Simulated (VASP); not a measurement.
# B (Fm-3m) in VASP: notebook, part 2 of 2

VASP 6.6.1.

### Step 4. Electric field gradients, PBEsol

This run uses another cell than the first one, of 5.88 Å³/atom, 1.042 times its volume.

Input file INCAR:

```
SYSTEM = B
ALGO = Normal
EDIFF = 1E-8
ENCUT = 420
GGA = PS
GGA_COMPAT = .FALSE.
ISIF = 2
ISMEAR = -1
LASPH = .TRUE.
LCHARG = .FALSE.
LEFG = .TRUE.
LREAL = .FALSE.
LWAVE = .FALSE.
NBANDS = 8
NELM = 120
PREC = Accurate
SIGMA = 0.08
```

Input file KPOINTS:

```
k-points
0
G
  16 16 16
  0 0 0
```

Input file POSCAR:

```
B
1.0
    0.0000000000      1.4324167111      1.4324167111
    1.4324167111      0.0000000000      1.4324167111
    1.4324167111      1.4324167111      0.0000000000
B
1
Direct
    0.0000000000      0.0000000000      0.0000000000
```

Potentials or basis: VASP PAW PBE potentials, release 64 (B).

On the command line:

```bash
> cat potpaw_PBE.64/B/POTCAR > POTCAR
> mpirun -np 1 vasp_std > vasp.out
```

OUTCAR:

```text
SYSTEM = B
   EDIFF = 1E-8
   ENCUT = 420
   GGA = PS
   ISIF = 2
   ISMEAR = -1
   LASPH = .TRUE.
   LREAL = .FALSE.
   NELM = 120
   PREC = Accurate

 ion  position               nearest neighbor table
   1  0.000  0.000  0.000-

  LATTYP: Found a face centered cubic cell.
 ALAT       =     2.8648334222

  Lattice vectors:

 A1 = (   0.0000000000,   1.4324167111,   1.4324167111)
 A2 = (   1.4324167111,   0.0000000000,   1.4324167111)
 A3 = (   1.4324167111,   1.4324167111,   0.0000000000)

Analysis of symmetry for initial positions (statically):
=====================================================================
 Subroutine PRICEL returns:
 Original cell was already a primitive cell.

 Routine SETGRP: Setting up the symmetry group for a
 face centered cubic supercell.

 Subroutine GETGRP returns: Found 48 space group operations
 (whereof 48 operations were pure point group operations)
 out of a pool of 48 trial point group operations.

The static configuration has the point symmetry O_h .

Analysis of symmetry for dynamics (positions and initial velocities):
=====================================================================
 Subroutine PRICEL returns:
 Original cell was already a primitive cell.

 Routine SETGRP: Setting up the symmetry group for a
 face centered cubic supercell.

 Subroutine GETGRP returns: Found 48 space group operations
 (whereof 48 operations were pure point group operations)
 out of a pool of 48 trial point group operations.

The dynamic configuration has the point symmetry O_h .

 Subroutine INISYM returns: Found 48 space group operations
 (whereof 48 operations are pure point group operations),
 and found     1 'primitive' translations

----------------------------------------------------------------------------------------

                                     Primitive cell

  volume of cell :       5.8781

  direct lattice vectors                    reciprocal lattice vectors
     0.000000000  1.432416711  1.432416711    -0.349060435  0.349060435  0.349060435
     1.432416711  0.000000000  1.432416711     0.349060435 -0.349060435  0.349060435
     1.432416711  1.432416711  0.000000000     0.349060435  0.349060435 -0.349060435

  length of vectors
     2.025743140  2.025743140  2.025743140     0.604590408  0.604590408  0.604590408

  position of ions in fractional coordinates (direct lattice)
     0.000000000  0.000000000  0.000000000

  ion indices of the primitive-cell ions
   primitive index   ion index
                 1           1

----------------------------------------------------------------------------------------

 KPOINTS: k-points

Automatic generation of k-mesh.
 Grid dimensions read from file:
 generate k-points for:   16   16   16

[... 66 lines left out ...]
   NSW    =      0    number of steps for IOM
   IBRION =     -1    ionic relax: 0-MD 1-quasi-New 2-CG
   NFREE  =      0    steps in history (QN), initial steepest desc. (CG)
   ISIF   =      2    stress and relaxation
   ISYM   =      2    0-nonsym 1-usesym 2-fastsym
   POTIM  = 0.5000    time-step for ionic-motion
   TEBEG  =    0.0;   TEEND  =   0.0 temperature during run
   PSTRESS=    0.0 pullay stress
   NELECT =       3.0000    total number of electrons
   NUPDOWN=      -1.0000    fix difference up-down
   EMIN   =  10.00;   EMAX   =-10.00  energy-range for DOS
   EFERMI =   0.00;   METHOD = LEGACY
   ISMEAR =    -1;   SIGMA  =   0.08  broadening in eV -4-tet -1-fermi 0-gaus
   EFERMI_NEDOS =   21; number of points for ismear=-14 and -15
   IALGO  =     38    algorithm
   IMIX   =      4    mixing-type and parameters
     AMIX     =   0.40;   BMIX     =  1.00
     AMIX_MAG =   1.60;   BMIX_MAG =  1.00
  volume/ion in A,a.u.               =       5.88        39.67
  Fermi-wavevector in a.u.,A,eV,Ry     =   1.308286  2.472301 23.287882  1.711611
  Thomas-Fermi vector in A             =   2.438963
   LORBIT       =      0    0 simple, 1 ext, 2 COOP (PROOUT), +10 PAW based schemes
   GGA     = PS    functional components
   LHFCALC =     F    Hartree Fock is set to
   AEXX    =    0.0000 exact exchange contribution
   IVDW    =     0    specifies the selected vdW correction
   LEPSILON=     F    determine dielectric tensor
   LRPA    =     F    only Hartree local field effects (RPA)
 non-spin polarized calculation
  energy-cutoff  :      420.00
  volume of cell :        5.88
 maximum number of plane-waves:       125
 NGX is ok and might be reduce to    14
   NGX =  7   NGY =  7   NGZ =  7

 number of electron       3.0000000 magnetization

 Free energy of the ion-electron system (eV)
  ---------------------------------------------------
  ext. energy  EPLUGINS =         0.00000000
  ---------------------------------------------------
  free energy    TOTEN  =        -5.75561902 eV

  energy without entropy =       -5.75085983  energy(sigma->0) =       -5.75323943

 E-fermi :  10.5834     XC(G=0): -13.0434

 val. band max:       10.5643030693   @ k =   0.5000   0.2500   0.1250
 cond. band min:      10.6011272167   @ k =   0.3750   0.0625   0.0000
 fundamental gap:      0.0368241474
 Fermi energy:        10.5834093387

 k-point     1 :       0.0000    0.0000    0.0000
  band No.  band energies     occupation
      1      -8.6359      2.00000
      2      26.6070      0.00000
      3      26.6070      0.00000
      4      26.6070      0.00000
      5      43.1016      0.00000
      6      43.1016      0.00000
      7      43.1016      0.00000
      8      46.8346      0.00000
[... 243 lines left out ...]
 k-point    24 :      -0.0625    0.0625    0.0000
  band No.  band energies     occupation
      1      -8.1810      2.00000
      2      25.0782      0.00000
      3      25.0789      0.00000
      4      26.6196      0.00000
      5      40.1236      0.00000
      6      43.6699      0.00000
      7      44.7857      0.00000
      8      50.9665      0.00000

 [... further k-points ...]

------------------------ aborting loop because EDIFF is reached ----------------------------------------

  FORCE on cell =-STRESS in cart. coord.  units (eV):
  Direction    XX          YY          ZZ          XY          YZ          ZX
  --------------------------------------------------------------------------------------
  -------------------------------------------------------------------------------------
  Total       -0.0897473     -0.0897473     -0.0897473     -0.0000000      0.0000000      0.0000000
  in kB      -24.4620937    -24.4620937    -24.4620937     -0.0000000      0.0000000      0.0000000
  external PRESSURE =     -24.4620937 kB  Pullay stress =       0.0000000 kB

 VOLUME and BASIS-vectors are now :
 -----------------------------------------------------------------------------
  energy-cutoff  :      420.00
  volume of cell :        5.88
      direct lattice vectors                 reciprocal lattice vectors
     0.000000000  1.432416711  1.432416711    -0.349060435  0.349060435  0.349060435
     1.432416711  0.000000000  1.432416711     0.349060435 -0.349060435  0.349060435
     1.432416711  1.432416711  0.000000000     0.349060435  0.349060435 -0.349060435

 POSITION                                       TOTAL-FORCE (eV/Angst)
 -----------------------------------------------------------------------------------
      0.00000      0.00000      0.00000        -0.000000      0.000000      0.000000
 -----------------------------------------------------------------------------------
    total drift:                                0.000000     -0.000000     -0.000000

  FREE ENERGIE OF THE ION-ELECTRON SYSTEM (eV)
  ---------------------------------------------------
  free  energy   TOTEN  =        -5.7556190188 eV

  energy  without entropy=       -5.7508598342  energy(sigma->0) =       -5.75323943

 Electric field gradients (V/A^2)
---------------------------------------------------------------------
 ion       V_xx      V_yy      V_zz      V_xy      V_xz      V_yz
---------------------------------------------------------------------
   1      -0.000    -0.000    -0.000    -0.000    -0.000    -0.000
---------------------------------------------------------------------

 Electric field gradients after diagonalization (V/A^2)
 (convention: |V_zz| > |V_xx| > |V_yy|)
----------------------------------------------------------------------
 ion       V_xx      V_yy      V_zz     asymmetry (V_yy - V_xx)/ V_zz
----------------------------------------------------------------------
   1       0.000     0.000    -0.000       0.000
----------------------------------------------------------------------

           NMR quadrupolar parameters

 Cq : quadrupolar parameter    Cq=e*Q*V_zz/h
 eta: asymmetry parameters     (V_yy - V_xx)/ V_zz
 Q  : nuclear electric quadrupole moment in mb (millibarn)
----------------------------------------------------------------------
 ion       Cq(MHz)       eta       Q (mb)
----------------------------------------------------------------------
   1      -0.000       0.000       1.000
----------------------------------------------------------------------
```

OSZICAR:

```text
N       E                     dE             d eps       ncg     rms          rms(c)
DAV:   1    -0.458659249642E+01   -0.45866E+01   -0.12993E+03  2728   0.249E+02
DAV:   2    -0.576227013163E+01   -0.11757E+01   -0.11467E+01  3160   0.268E+01
DAV:   3    -0.576313065040E+01   -0.86052E-03   -0.86024E-03  2608   0.680E-01
DAV:   4    -0.576313067255E+01   -0.22147E-07   -0.21668E-07  3216   0.321E-03
DAV:   5    -0.576313067321E+01   -0.66544E-09   -0.68357E-12  2744   0.107E-05    0.177E+00
DAV:   6    -0.575829150146E+01    0.48392E-02   -0.22171E-04  2632   0.118E-01    0.105E+00
DAV:   7    -0.575561851313E+01    0.26730E-02   -0.54292E-04  2496   0.194E-01    0.344E-02
DAV:   8    -0.575561871405E+01   -0.20092E-06   -0.76637E-07  3008   0.698E-03    0.113E-02
DAV:   9    -0.575561899076E+01   -0.27671E-06   -0.33839E-08  2624   0.109E-03    0.281E-04
DAV:  10    -0.575561901470E+01   -0.23947E-07   -0.36479E-10  1616   0.142E-04    0.691E-05
DAV:  11    -0.575561901879E+01   -0.40910E-08   -0.30814E-11  1168   0.385E-05
   1 F= -.57556190E+01 E0= -.57532394E+01  d E =-.475918E-02
```

stdout:

```text
POSCAR found type information on POSCAR B
 POSCAR found :  1 types and       1 ions
 scaLAPACK will be used
 -----------------------------------------------------------------------------
|                                                                             |
|                                                                             |
|     You enforced a specific xc type in the INCAR file but a different       |
|     I HOPE YOU KNOW WHAT YOU ARE DOING!                                     |
|                                                                             |
 -----------------------------------------------------------------------------

 LDA part: xc-table for (Slater+PW92), standard interpolation
 POSCAR, INCAR and KPOINTS ok, starting setup
 FFT: planning ... GRIDC
 FFT: planning ... GRID_SOFT
 FFT: planning ... GRID
 WAVECAR not read
 entering main loop
ion   1
```

Run time: 5.9 s. Hardware: 1 thread of Intel Xeon 8259CL, shared host; peak memory 0.11 GiB.

Results:

| Property | Result |
| --- | --- |
| Free energy | -5.7556 eV |
| Pressure | -2.4 GPa |

Caveat: without QUAD_EFG the Cq values of the log hold for a quadrupole moment of 1 mb, not for the nuclei; the PAW data sets were made with another functional, which shifts forces and pressure a little.

### Step 5. Electric field gradients, r2SCAN

This run uses another cell than the first one, of 5.88 Å³/atom, 1.042 times its volume.

POSCAR is that of step 4.

Input file INCAR.step1:

```
PREC = Accurate
ENCUT = 460
ISMEAR = -1
SIGMA = 0.08
LREAL = F
LASPH = T
NELM = 120
NBANDS = 8
GGA = PE
ALGO = Normal
EDIFF = 1E-5
LWAVE = T
LCHARG = F
GGA_COMPAT = F
```

Input file INCAR.step2:

```
PREC = Accurate
ENCUT = 460
EDIFF = 1E-8
ISMEAR = -1
SIGMA = 0.08
LREAL = F
LASPH = T
NELM = 120
ALGO = Normal
ISIF = 2
LWAVE = F
LCHARG = F
METAGGA = R2SCAN
LMIXTAU = T
LEFG = T
NBANDS = 8
ISTART = 1
GGA_COMPAT = F
```

Input file KPOINTS:

```
Automatic mesh
0
Gamma
  16 16 16
```

Potentials or basis: VASP PAW PBE potentials, release 64 (B).

On the command line:

```bash
> cat potpaw_PBE.64/B/POTCAR > POTCAR
> cp INCAR.step1 INCAR
> mpirun -np 1 vasp_std > vasp.out
> cp INCAR.step2 INCAR
> mpirun -np 1 vasp_std > vasp.out
```

OUTCAR:

```text
PREC = Accurate
   ENCUT = 460
   EDIFF = 1E-8
   ISMEAR = -1
   LREAL = F
   LASPH = T
   NELM = 120
   ISIF = 2
   METAGGA = R2SCAN
   ISTART = 1

 ion  position               nearest neighbor table
   1  0.000  0.000  0.000-

  LATTYP: Found a face centered cubic cell.
 ALAT       =     2.8648334222

  Lattice vectors:

 A1 = (   0.0000000000,   1.4324167111,   1.4324167111)
 A2 = (   1.4324167111,   0.0000000000,   1.4324167111)
 A3 = (   1.4324167111,   1.4324167111,   0.0000000000)

Analysis of symmetry for initial positions (statically):
=====================================================================
 Subroutine PRICEL returns:
 Original cell was already a primitive cell.

 Routine SETGRP: Setting up the symmetry group for a
 face centered cubic supercell.

 Subroutine GETGRP returns: Found 48 space group operations
 (whereof 48 operations were pure point group operations)
 out of a pool of 48 trial point group operations.

The static configuration has the point symmetry O_h .

Analysis of symmetry for dynamics (positions and initial velocities):
=====================================================================
 Subroutine PRICEL returns:
 Original cell was already a primitive cell.

 Routine SETGRP: Setting up the symmetry group for a
 face centered cubic supercell.

 Subroutine GETGRP returns: Found 48 space group operations
 (whereof 48 operations were pure point group operations)
 out of a pool of 48 trial point group operations.

The dynamic configuration has the point symmetry O_h .
[... 152 lines left out ...]
  band No.  band energies     occupation
      1      -9.7947      2.00000
      2      28.1935      0.00000
      3      28.1935      0.00000
      4      28.1935      0.00000
      5      44.6599      0.00000
      6      44.6599      0.00000
      7      44.6599      0.00000
      8      48.6767      0.00000
[... 243 lines left out ...]
 k-point    24 :      -0.0625    0.0625    0.0000
  band No.  band energies     occupation
      1      -9.3072      2.00000
      2      26.4717      0.00000
      3      26.4776      0.00000
      4      28.2149      0.00000
      5      41.6326      0.00000
      6      45.2602      0.00000
      7      46.5345      0.00000
      8      53.3980      0.00000

 [... further k-points ...]

------------------------ aborting loop because EDIFF is reached ----------------------------------------

  FORCE on cell =-STRESS in cart. coord.  units (eV):
  Direction    XX          YY          ZZ          XY          YZ          ZX
  --------------------------------------------------------------------------------------
  -------------------------------------------------------------------------------------
  Total       -0.1220076     -0.1220076     -0.1220076      0.0000000      0.0000000      0.0000000
  in kB      -33.2551802    -33.2551802    -33.2551802      0.0000000      0.0000000      0.0000000
  external PRESSURE =     -33.2551802 kB  Pullay stress =       0.0000000 kB

 VOLUME and BASIS-vectors are now :
 -----------------------------------------------------------------------------
  energy-cutoff  :      460.00
  volume of cell :        5.88
      direct lattice vectors                 reciprocal lattice vectors
     0.000000000  1.432416711  1.432416711    -0.349060435  0.349060435  0.349060435
     1.432416711  0.000000000  1.432416711     0.349060435 -0.349060435  0.349060435
     1.432416711  1.432416711  0.000000000     0.349060435  0.349060435 -0.349060435

 POSITION                                       TOTAL-FORCE (eV/Angst)
 -----------------------------------------------------------------------------------
      0.00000      0.00000      0.00000         0.000000      0.000000      0.000000
 -----------------------------------------------------------------------------------
    total drift:                               -0.000000     -0.000000     -0.000000

  FREE ENERGIE OF THE ION-ELECTRON SYSTEM (eV)
  ---------------------------------------------------
  free  energy   TOTEN  =        -5.8814730045 eV

  energy  without entropy=       -5.8766623173  energy(sigma->0) =       -5.87906766

 Electric field gradients (V/A^2)
---------------------------------------------------------------------
 ion       V_xx      V_yy      V_zz      V_xy      V_xz      V_yz
---------------------------------------------------------------------
   1      -0.000    -0.000     0.000    -0.000    -0.000    -0.000
---------------------------------------------------------------------

 Electric field gradients after diagonalization (V/A^2)
 (convention: |V_zz| > |V_xx| > |V_yy|)
----------------------------------------------------------------------
 ion       V_xx      V_yy      V_zz     asymmetry (V_yy - V_xx)/ V_zz
----------------------------------------------------------------------
   1       0.000     0.000    -0.000       0.000
----------------------------------------------------------------------

           NMR quadrupolar parameters

 Cq : quadrupolar parameter    Cq=e*Q*V_zz/h
 eta: asymmetry parameters     (V_yy - V_xx)/ V_zz
 Q  : nuclear electric quadrupole moment in mb (millibarn)
----------------------------------------------------------------------
 ion       Cq(MHz)       eta       Q (mb)
----------------------------------------------------------------------
   1      -0.000       0.000       1.000
----------------------------------------------------------------------
```

OUTCAR.step1:

```text
PREC = Accurate
   ENCUT = 460
   ISMEAR = -1
   LREAL = F
   LASPH = T
   NELM = 120
[... 477 lines left out ...]

 POSITION                                       TOTAL-FORCE (eV/Angst)
 -----------------------------------------------------------------------------------
      0.00000      0.00000      0.00000        -0.000000     -0.000000     -0.000000
 -----------------------------------------------------------------------------------
    total drift:                                0.000000     -0.000000      0.000000

  FREE ENERGIE OF THE ION-ELECTRON SYSTEM (eV)
  ---------------------------------------------------
  free  energy   TOTEN  =        -5.3504010357 eV

  energy  without entropy=       -5.3456488340  energy(sigma->0) =       -5.34802493
```

Wall time 25 s (1 thread of Intel Xeon 8259CL, shared host); peak memory 0.11 GiB.

What came out:

| Property | Result |
| --- | --- |
| Free energy | -5.8815 eV |
| Pressure | -3.3 GPa |

Caveat: without QUAD_EFG the Cq values of the log hold for a quadrupole moment of 1 mb, not for the nuclei; the PAW data sets were made with another functional, which shifts forces and pressure a little.

### Step 6. Overview

```csv
level,potentials or basis,cell,cutoff (eV),gap on the mesh (eV),pressure (GPa)
LDA,"VASP PAW LDA potentials, release 64 (B)","a = 1.998 Å, angles 60.0°, 1 atom",420,none,3.0
LDA,"VASP PAW LDA potentials, release 64 (B)","a = 2.026 Å, angles 60.0°, 1 atom",420,none,-8.4
PBEsol,"VASP PAW PBE potentials, release 64 (B)","a = 2.026 Å, angles 60.0°, 1 atom",420,none,-2.4
r2SCAN,"VASP PAW PBE potentials, release 64 (B)","a = 2.026 Å, angles 60.0°, 1 atom",460,none,-3.3
```

Alike in all rows: task electric field gradients; no spin polarisation; k mesh 16 × 16 × 16; smearing fermi-dirac 0.08 eV.

Caveats: the PAW data sets were made with another functional, which shifts forces and pressure a little (some runs).

Total energies depend on the potentials used, so only differences within one code and one set of settings carry meaning.
